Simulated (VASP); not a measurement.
# Bi2Te3 (R-3m) in VASP: notebook

Bi2Te3 is run at these levels: LDA; tasks: single point.

Everything below comes from runs of VASP 6.6.1. Logs are shortened: lines on timing, memory, paths and dates and some standing lists are left out, and cuts for length are marked.

**Experimental background.**

From “Vacancy and Antisite-Induced Ferromagnetism in Liquid-Phase Exfoliated Bi2Te3”, 2024, arxiv:2412.10539, for a bulk crystal of Bi2Te3: band gap 0.17 eV.

The results are compared with them further down.

**1. The cell of the first run**

It takes space group R-3m (No. 166, trigonal). The conventional cell has a = 4.354 Å, b = 4.354 Å, c = 29.864 Å, α = 90.00°, β = 90.00°, γ = 120.00°. Bi (site symmetry 3m) has 6 Te at 3.04 to 3.21 Å within 4.0 Å. Within 4.5 Å of Te (site symmetry -3m) lie 6 Bi at 3.21 Å and 12 Te at 4.35 to 4.48 Å. Within 4.0 Å of Te (site symmetry 3m) lie 3 Bi at 3.04 Å and 3 Te at 3.56 Å.

**2. Single point, LDA**

File INCAR:

```
  ALGO = Normal
  EDIFF = 1E-6
  ENCUT = 500
  GGA_COMPAT = F
  ISIF = 2
  ISMEAR = 0
  LASPH = T
  LCHARG = T
  LELF = T
  LREAL = F
  LVHAR = T
  LWAVE = F
  NBANDS = 32
  NELM = 120
  PREC = Accurate
  SIGMA = 0.01
```

File KPOINTS:

```
k-points
0
Gamma
  8 8 8
```

File POSCAR:

```
Bi2Te3
1.0
    2.1768505717      1.2568052635      9.9545188345
   -2.1768505717      1.2568052635      9.9545188345
    0.0000000000     -2.5136105271      9.9545188345
Bi Te
2 3
Direct
    0.4002650577      0.4002650577      0.4002650577
    0.5997349423      0.5997349423      0.5997349423
    0.0000000000      0.0000000000      0.0000000000
    0.2089593945      0.2089593945      0.2089593945
    0.7910406055      0.7910406055      0.7910406055
```

Potentials or basis: VASP PAW LDA potentials, release 64 (Bi_d, Te).

On the command line:

```bash
$ cat potpaw_LDA.64/Bi_d/POTCAR potpaw_LDA.64/Te/POTCAR > POTCAR
$ mpirun -np 1 vasp_std > vasp.out
```

OUTCAR:

```text
EDIFF = 1E-6
   ENCUT = 500
   ISIF = 2
   ISMEAR = 0
   LASPH = T
   LREAL = F
   NELM = 120
   PREC = Accurate

 ion  position               nearest neighbor table
   1  0.400  0.400  0.400-   5 3.04   5 3.04   5 3.04   3 3.21   3 3.21   3 3.21
   2  0.600  0.600  0.600-   4 3.04   4 3.04   4 3.04   3 3.21   3 3.21   3 3.21
   3  0.000  0.000  0.000-   2 3.21   1 3.21   2 3.21   2 3.21   1 3.21   1 3.21
   4  0.209  0.209  0.209-   2 3.04   2 3.04   2 3.04   5 3.56   5 3.56   5 3.56
   5  0.791  0.791  0.791-   1 3.04   1 3.04   1 3.04   4 3.56   4 3.56   4 3.56

  LATTYP: Found a trigonal (rhomboedric) cell.
 ALAT       =    10.2669704932
 COS(alpha) =     0.9100911165

  Lattice vectors:

 A1 = (   2.1768505717,   1.2568052635,   9.9545188345)
 A2 = (  -2.1768505717,   1.2568052635,   9.9545188345)
 A3 = (   0.0000000000,  -2.5136105271,   9.9545188345)

Analysis of symmetry for initial positions (statically):
=====================================================================
 Subroutine PRICEL returns:
 Original cell was already a primitive cell.

 Routine SETGRP: Setting up the symmetry group for a
 trigonal (rhombohedral) supercell.

 Subroutine GETGRP returns: Found 12 space group operations
 (whereof 12 operations were pure point group operations)
 out of a pool of 12 trial point group operations.

The static configuration has the point symmetry D_3d.

Analysis of symmetry for dynamics (positions and initial velocities):
=====================================================================
 Subroutine PRICEL returns:
 Original cell was already a primitive cell.

 Routine SETGRP: Setting up the symmetry group for a
 trigonal (rhombohedral) supercell.

 Subroutine GETGRP returns: Found 12 space group operations
 (whereof 12 operations were pure point group operations)
 out of a pool of 12 trial point group operations.

The dynamic configuration has the point symmetry D_3d.

 Subroutine INISYM returns: Found 12 space group operations
 (whereof 12 operations are pure point group operations),
 and found     1 'primitive' translations

----------------------------------------------------------------------------------------

                                     Primitive cell

  volume of cell :     163.4061

  direct lattice vectors                    reciprocal lattice vectors
     2.176850572  1.256805263  9.954518834     0.229689629  0.132611369  0.033485630
    -2.176850572  1.256805263  9.954518834    -0.229689629  0.132611369  0.033485630
     0.000000000 -2.513610527  9.954518834     0.000000000 -0.265222738  0.033485630

  length of vectors
    10.266970493 10.266970493 10.266970493     0.267328241  0.267328241  0.267328241

  position of ions in fractional coordinates (direct lattice)
     0.400265058  0.400265058  0.400265058
     0.599734942  0.599734942  0.599734942
     0.000000000  0.000000000  0.000000000
     0.208959394  0.208959394  0.208959394
     0.791040606  0.791040606  0.791040606

  ion indices of the primitive-cell ions
   primitive index   ion index
                 1           1
                 2           2
                 3           3
                 4           4
                 5           5

----------------------------------------------------------------------------------------

 KPOINTS: k-points

Automatic generation of k-mesh.
 Grid dimensions read from file:
 generate k-points for:    8    8    8

 Generating k-lattice:

  Cartesian coordinates                     Fractional coordinates (reciprocal lattice)
     0.028711204  0.016576421  0.004185704     0.125000000  0.000000000  0.000000000
    -0.028711204  0.016576421  0.004185704     0.000000000  0.125000000  0.000000000
     0.000000000 -0.033152842  0.004185704    -0.000000000 -0.000000000  0.125000000

  Length of vectors
     0.033416030  0.033416030  0.033416030

  Shift w.r.t. Gamma in fractional coordinates (k-lattice)
     0.000000000  0.000000000  0.000000000

 Subroutine IBZKPT returns following result:
 ===========================================

 Found     65 irreducible k-points:

 Following reciprocal coordinates:
            Coordinates               Weight
  0.000000  0.000000  0.000000      1.000000
  0.125000  0.000000  0.000000      6.000000
  0.250000  0.000000  0.000000      6.000000
  0.375000  0.000000  0.000000      6.000000
  0.500000  0.000000  0.000000      3.000000
  0.125000  0.125000  0.000000      6.000000
[... 16 lines left out ...]
  0.250000  0.125000  0.125000      6.000000
  0.375000  0.125000  0.125000      6.000000
 [... further k-points ...]
   k-points           NKPTS =     65   k-points in BZ     NKDIM =     65   number of bands    NBANDS=     32
   number of dos      NEDOS =    301   number of ions     NIONS =      5
   total plane-waves  NPLWV = 512000
   dimension x,y,z NGX =    80 NGY =   80 NGZ =   80
   dimension x,y,z NGXF=   160 NGYF=  160 NGZF=  160
   ions per type =               2   3
   NGX,Y,Z   is equivalent  to a cutoff of  12.95, 12.95, 12.95 a.u.
   NGXF,Y,Z  is equivalent  to a cutoff of  25.91, 25.91, 25.91 a.u.
 SYSTEM =  unknown system
   PREC   = accura    normal or accurate (medium, high low for compatibility)
   ISTART =      0    job   : 0-new  1-cont  2-samecut
   ICHARG =      2    charge: 1-file 2-atom 10-const
   ISPIN  =      1    spin polarized calculation?
   LNONCOLLINEAR =      F non collinear calculations
   LSORBIT =      F    spin-orbit coupling
   LASPH  =      T    aspherical Exc in radial PAW
   ENCUT  =  500.0 eV  36.75 Ry    6.06 a.u.  18.72 18.72 18.72*2*pi/ulx,y,z
   NELM   =    120;   NELMIN=  2; NELMDL= -5     # of ELM steps
   EDIFF  = 0.1E-05   stopping-criterion for ELM
   LREAL  =      F    real-space projection
   EDIFFG = 0.1E-04   stopping-criterion for IOM
   NSW    =      0    number of steps for IOM
   IBRION =     -1    ionic relax: 0-MD 1-quasi-New 2-CG
   NFREE  =      0    steps in history (QN), initial steepest desc. (CG)
   ISIF   =      2    stress and relaxation
   ISYM   =      2    0-nonsym 1-usesym 2-fastsym
   POTIM  = 0.5000    time-step for ionic-motion
   TEBEG  =    0.0;   TEEND  =   0.0 temperature during run
   PSTRESS=    0.0 pullay stress
   NELECT =      48.0000    total number of electrons
   NUPDOWN=      -1.0000    fix difference up-down
   EMIN   =  10.00;   EMAX   =-10.00  energy-range for DOS
   EFERMI =   0.00;   METHOD = LEGACY
   ISMEAR =     0;   SIGMA  =   0.01  broadening in eV -4-tet -1-fermi 0-gaus
   EFERMI_NEDOS =   21; number of points for ismear=-14 and -15
   IALGO  =     38    algorithm
   IMIX   =      4    mixing-type and parameters
     AMIX     =   0.40;   BMIX     =  1.00
     AMIX_MAG =   1.60;   BMIX_MAG =  1.00
  volume/ion in A,a.u.               =      32.68       220.54
  Fermi-wavevector in a.u.,A,eV,Ry     =   1.088260  2.056513 16.113504  1.184309
  Thomas-Fermi vector in A             =   2.224437
   LORBIT       =      0    0 simple, 1 ext, 2 COOP (PROOUT), +10 PAW based schemes
   GGA     = CA    functional components
   LHFCALC =     F    Hartree Fock is set to
   AEXX    =    0.0000 exact exchange contribution
   IVDW    =     0    specifies the selected vdW correction
   LEPSILON=     F    determine dielectric tensor
   LRPA    =     F    only Hartree local field effects (RPA)
 non-spin polarized calculation
 Gauss-broadening in eV      SIGMA  =   0.01
  energy-cutoff  :      500.00
  volume of cell :      163.41
 maximum number of plane-waves:      4168
 NGX is ok and might be reduce to    80

 number of electron      48.0000002 magnetization

 Free energy of the ion-electron system (eV)
  ---------------------------------------------------
  ext. energy  EPLUGINS =         0.00000000
  ---------------------------------------------------
  free energy    TOTEN  =       -21.60635149 eV

  energy without entropy =      -21.60635149  energy(sigma->0) =      -21.60635149

 E-fermi :   6.6035     XC(G=0):  -9.7378

 val. band max:        6.5089372451   @ k =   0.0000   0.0000   0.0000
 cond. band min:       6.6443130734   @ k =   0.0000   0.0000   0.0000
 fundamental gap:      0.1353758283
 Fermi energy:         6.6034537101

 k-point     1 :       0.0000    0.0000    0.0000
  band No.  band energies     occupation
      1     -16.6800      2.00000
      2     -16.6800      2.00000
      3     -16.6781      2.00000
      4     -16.6781      2.00000
      5     -16.6654      2.00000
      6     -16.6638      2.00000
[... 24 lines left out ...]
     31      11.2373      0.00000
     32      11.6665      0.00000

 k-point     2 :       0.1250    0.0000    0.0000
  band No.  band energies     occupation
      1     -16.6817      2.00000
      2     -16.6796      2.00000
      3     -16.6786      2.00000
      4     -16.6768      2.00000
      5     -16.6644      2.00000
      6     -16.6630      2.00000
[... 24 lines left out ...]
     31      10.7616      0.00000
     32      11.2850      0.00000

 k-point     3 :       0.2500    0.0000    0.0000
  band No.  band energies     occupation
      1     -16.6864      2.00000
      2     -16.6835      2.00000
      3     -16.6762      2.00000
      4     -16.6741      2.00000
      5     -16.6651      2.00000
      6     -16.6626      2.00000
[... 24 lines left out ...]
     31      10.4310      0.00000
     32      11.7587      0.00000

 k-point     4 :       0.3750    0.0000    0.0000
  band No.  band energies     occupation
      1     -16.6913      2.00000
      2     -16.6877      2.00000
      3     -16.6753      2.00000
      4     -16.6723      2.00000
      5     -16.6669      2.00000
      6     -16.6642      2.00000
[... 24 lines left out ...]
     31      10.6428      0.00000
     32      11.3673      0.00000

 k-point     5 :       0.5000    0.0000    0.0000
  band No.  band energies     occupation
      1     -16.6934      2.00000
      2     -16.6895      2.00000
      3     -16.6751      2.00000
      4     -16.6719      2.00000
      5     -16.6676      2.00000
      6     -16.6649      2.00000
[... 584 lines left out ...]
     31      11.7188      0.00000
     32      12.2109      0.00000

 k-point    22 :       0.1250    0.1250    0.1250
  band No.  band energies     occupation
      1     -16.6800      2.00000
      2     -16.6800      2.00000
      3     -16.6781      2.00000
      4     -16.6781      2.00000
      5     -16.6654      2.00000
      6     -16.6638      2.00000
[... 24 lines left out ...]
     31      11.2142      0.00000
     32      11.6937      0.00000

 k-point    23 :       0.2500    0.1250    0.1250
  band No.  band energies     occupation
      1     -16.6817      2.00000
      2     -16.6796      2.00000
      3     -16.6786      2.00000
      4     -16.6767      2.00000
      5     -16.6643      2.00000
      6     -16.6630      2.00000
[... 24 lines left out ...]
     31      10.7303      0.00000
     32      11.4620      0.00000

 k-point    24 :       0.3750    0.1250    0.1250
  band No.  band energies     occupation
      1     -16.6864      2.00000
      2     -16.6835      2.00000
      3     -16.6762      2.00000
      4     -16.6741      2.00000
      5     -16.6651      2.00000
      6     -16.6626      2.00000
[... 24 lines left out ...]
     31      10.4124      0.00000
     32      11.7050      0.00000

 [... further k-points ...]

------------------------ aborting loop because EDIFF is reached ----------------------------------------

  FORCE on cell =-STRESS in cart. coord.  units (eV):
  Direction    XX          YY          ZZ          XY          YZ          ZX
  --------------------------------------------------------------------------------------
  -------------------------------------------------------------------------------------
  Total        0.1280516      0.1280516      0.1390066      0.0000000     -0.0000000      0.0000000
  in kB        1.2555313      1.2555313      1.3629438      0.0000000     -0.0000000      0.0000000
  external PRESSURE =       1.2913355 kB  Pullay stress =       0.0000000 kB

 VOLUME and BASIS-vectors are now :
 -----------------------------------------------------------------------------
  energy-cutoff  :      500.00
  volume of cell :      163.41
      direct lattice vectors                 reciprocal lattice vectors
     2.176850572  1.256805263  9.954518834     0.229689629  0.132611369  0.033485630
    -2.176850572  1.256805263  9.954518834    -0.229689629  0.132611369  0.033485630
     0.000000000 -2.513610527  9.954518834     0.000000000 -0.265222738  0.033485630

 POSITION                                       TOTAL-FORCE (eV/Angst)
 -----------------------------------------------------------------------------------
      0.00000     -0.00000     11.95334         0.000000      0.000000     -0.018356
      0.00000     -0.00000     17.91022         0.000000     -0.000000      0.018356
      0.00000      0.00000      0.00000        -0.000000      0.000000     -0.000000
      0.00000     -0.00000      6.24027         0.000000      0.000000     -0.034822
      0.00000     -0.00000     23.62329         0.000000     -0.000000      0.034822
 -----------------------------------------------------------------------------------
    total drift:                               -0.000000     -0.000000      0.000000

  FREE ENERGIE OF THE ION-ELECTRON SYSTEM (eV)
  ---------------------------------------------------
  free  energy   TOTEN  =       -21.6063514923 eV

  energy  without entropy=      -21.6063514923  energy(sigma->0) =      -21.60635149
```

Run time: 23 min. Hardware: 1 thread of Oxide Virtual Turin-like, shared host; peak memory 0.79 GiB.

Results:

* Free energy: -21.6064 eV
* Pressure: 0.1 GPa
* Largest force: 0.035 eV/Å
* Band gap on the k mesh: 0.14 eV

Forces in eV/Å, atoms in the order of the input:
```
Bi   0.000  0.000 -0.018
Bi   0.000  0.000  0.018
Te   0.000  0.000  0.000
Te   0.000  0.000 -0.035
Te   0.000  0.000  0.035
```

Caveat: spin-orbit coupling is left out, which moves the levels of the heavy elements.

(Part 1 of 2 ends here.)
